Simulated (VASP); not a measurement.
A run of VASP 6.6.1 is set up as follows.

File INCAR:

```
ALGO = Normal
EDIFF = 1E-6
ENCUT = 500
GGA = PE
GGA_COMPAT = False
ISIF = 2
ISMEAR = 0
LASPH = True
LCHARG = False
LREAL = False
LWAVE = False
NBANDS = 23
NELM = 120
PREC = Accurate
SIGMA = 0.1
```

The input KPOINTS:

```
Automatic mesh
0
Gamma
  10 10 10
  0.5 0.5 0.5
```

POSCAR

```
GaSnH3
1.0
    4.1497702604      0.0000000000      0.0000000000
    0.0000000000      4.1497702604      0.0000000000
    0.0000000000      0.0000000000      4.1497702604
Ga Sn H
1 1 3
Direct
    0.0000000000      0.0000000000      0.0000000000
    0.5000000000      0.5000000000      0.5000000000
    0.0000000000      0.5000000000      0.5000000000
    0.5000000000      0.0000000000      0.5000000000
    0.5000000000      0.5000000000      0.0000000000
```

Potentials or basis: VASP PAW PBE potentials, release 64 (Ga_d, Sn_d, H).

The run is started by

```sh
$ cat potpaw_PBE.64/Ga_d/POTCAR potpaw_PBE.64/Sn_d/POTCAR potpaw_PBE.64/H/POTCAR > POTCAR
$ mpirun -np 1 vasp_std > vasp.out
```

**Question.** Predict the band gap on the k mesh.

**Answer.** Zero (bands 15 and 16 overlap by 1.05 eV).

**Question.** Estimate the pressure.

**Answer.** 0.4 GPa.

Caveat: spin-orbit coupling is left out, which moves the levels of the heavy elements.

Time and hardware: the PBE single point behind this (5 atoms in its input) took 32 s (wall time) on one MPI rank of Intel Xeon (Emerald Rapids). The host was shared with other jobs, which can slow a run.
